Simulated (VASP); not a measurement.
**KScS2: single point with PBE**

The system is KScS2.

```xyz
16
Lattice="8.0705 0.0000 0.0000 0.0000 8.0705 0.0000 0.0000 0.0000 5.4655" Properties=species:S:1:pos:R:3 pbc="T T T"
K     0.0213    0.0135   -0.0310
K    -0.0051    4.0653    0.0031
K     4.0399   -0.0074   -0.0359
K     4.0336    4.0262   -0.0162
S    -0.0100    0.0342    2.7500
S     2.0300    1.9791    0.0172
S    -0.0075    4.0095    2.7118
S     2.0207    6.0516   -0.0032
S     4.0215    0.0092    2.7685
S     6.0704    1.9968   -0.0257
S     4.0431    4.0660    2.7495
S     6.0255    6.0644   -0.0089
Sc    1.9852    1.9945    2.7164
Sc    2.0109    6.0430    2.7509
Sc    6.0608    2.0388    2.7787
Sc    6.0802    6.0417    2.7346
```

```
Program                : VASP 6.6.1
Task                   : single point
Functional             : PBE
Potentials or basis    : VASP PAW PBE potentials, release 64 (K_sv, S, Sc_sv)
Cutoff                 : 520 eV
k mesh                 : 2 × 2 × 2
Occupations            : fermi-dirac, width 0.02 eV
Spin                   : no spin polarisation
Dipole correction      : no
Further INCAR settings : LREAL = Auto; ALGO = Normal; EDIFF = 1e-06; NBANDS = 78
```

```yaml
Pressure: 1.2 GPa
Largest_force: 0.721 eV/Å
Band_gap_on_the_k_mesh: 0.03 eV
```

Forces on the atoms (eV/Å):
```
K   -0.133 -0.192  0.486
K    0.046 -0.157 -0.200
K    0.016  0.041  0.701
K   -0.012 -0.091  0.337
S    0.026 -0.025 -0.463
S   -0.055  0.310  0.158
S   -0.032  0.088  0.254
S   -0.030 -0.043 -0.106
S   -0.075  0.021 -0.717
S   -0.063  0.123 -0.281
S    0.020  0.083 -0.324
S    0.228 -0.045  0.006
Sc   0.059 -0.114 -0.151
Sc   0.236  0.042  0.065
Sc  -0.044 -0.049  0.224
Sc  -0.189  0.008  0.012
```

Stress tensor (GPa, compression positive):
```
 0.60  0.00  0.01
 0.00  0.59 -0.01
 0.01 -0.01  2.42
```

Levels at points of the mesh, in eV from the valence-band top:
```tsv
k point	band 62	band 63	band 64	band 65	band 66	band 67
(0.00, 0.00, 0.00)	-0.40	-0.02	0.00	0.03	0.54	0.54
(0.50, 0.00, 0.00)	-0.70	-0.47	-0.45	0.81	0.92	0.97
(0.00, 0.50, 0.00)	-0.70	-0.48	-0.44	0.84	0.89	0.98
(0.50, 0.50, 0.00)	-0.39	-0.36	-0.36	0.88	0.89	0.91
(0.00, 0.00, 0.50)	-1.05	-0.52	-0.52	0.07	1.04	1.70
(0.50, 0.00, 0.50)	-0.92	-0.80	-0.79	0.81	0.91	1.80
(0.00, 0.50, 0.50)	-0.91	-0.81	-0.77	0.84	0.89	1.79
(0.50, 0.50, 0.50)	-1.01	-0.99	-0.98	1.39	1.45	1.48
```

Wall time 4.3 min on 1 thread of Intel(R) Xeon(R) 6975P-C (Granite Rapids), on a shared host, peak memory 0.44 GiB.

Caveat: the k points lie up to 0.57 Å⁻¹ apart; the atoms stand as in a frame of molecular dynamics. A k mesh can miss the band edges.
